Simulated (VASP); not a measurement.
A run of VASP 6.6.1 is set up as follows.

The input INCAR:

```
SYSTEM = H
PREC = Accurate
ENCUT = 500
EDIFF = 1E-7
ISMEAR = 0
SIGMA = 0.02
LREAL = .FALSE.
LASPH = .TRUE.
NELM = 120
ALGO = Normal
ISIF = 3
LWAVE = .FALSE.
LCHARG = .FALSE.
GGA = PS
IBRION = 2
NSW = 100
EDIFFG = -0.005
GGA_COMPAT = .FALSE.
NELMIN = 4
```

The input KPOINTS:

```
Automatic mesh
0
G
  10 10 10
  0 0 0
```

Contents of POSCAR:

```
H
1.0
   -1.6948509901      1.6948509901      2.0650944438
    1.6948509901     -1.6948509901      2.0650944438
    1.6948509901      1.6948509901     -2.0650944438
H
2
Direct
    0.9082202535      0.9082202535      0.0000000000
    0.0917797465      0.0917797465      0.0000000000
```

Potentials or basis: VASP PAW PBE potentials, release 64 (H).

The run is started by

```sh
$ cat potpaw_PBE.64/H/POTCAR > POTCAR
$ mpirun -np 1 vasp_std > vasp.out
```

Predict the space group after relaxing (to 0.1 Å).

I4/mmm (No. 139).

What does it give for the relaxed cell?

a = 3.098 Å, b = 3.098 Å, c = 3.098 Å, α = 115.30°, β = 115.30°, γ = 98.36°.

Estimate the relaxed volume.

11.14 Å³/atom.

Predict the band gap on the k mesh.

8.42 eV (least direct gap 9.36 eV).

Step by step:
```csv
step,energy change (eV),largest force (eV/Å),pressure (GPa),volume (Å³)
1,0.0000,0.0503,-0.04,23.73
2,0.0002,0.1191,-0.33,23.72
3,0.0000,0.0014,-0.13,23.73
4,-0.0001,0.0014,-0.12,23.70
5,-0.0001,0.0012,-0.12,23.61
6,-0.0002,0.0008,-0.10,23.44
7,-0.0004,0.0006,-0.07,23.10
8,-0.0006,0.0056,0.00,22.43
9,-0.0006,0.0069,0.01,22.28
10,0.0003,0.2398,-0.43,22.19
11,-0.0006,0.0007,0.00,22.27
```

Caveat: this functional lacks dispersion, which holds the molecules together, so the pressure and a relaxed volume are unreliable; the PAW data sets were made with another functional, which shifts forces and pressure a little. A k mesh can miss the band edges.

Time and hardware: the PBEsol cell relaxation behind this (2 atoms in its input) took 28 s of wall time on one MPI rank of Intel Xeon (Emerald Rapids). The host was shared with other jobs, which can slow a run.
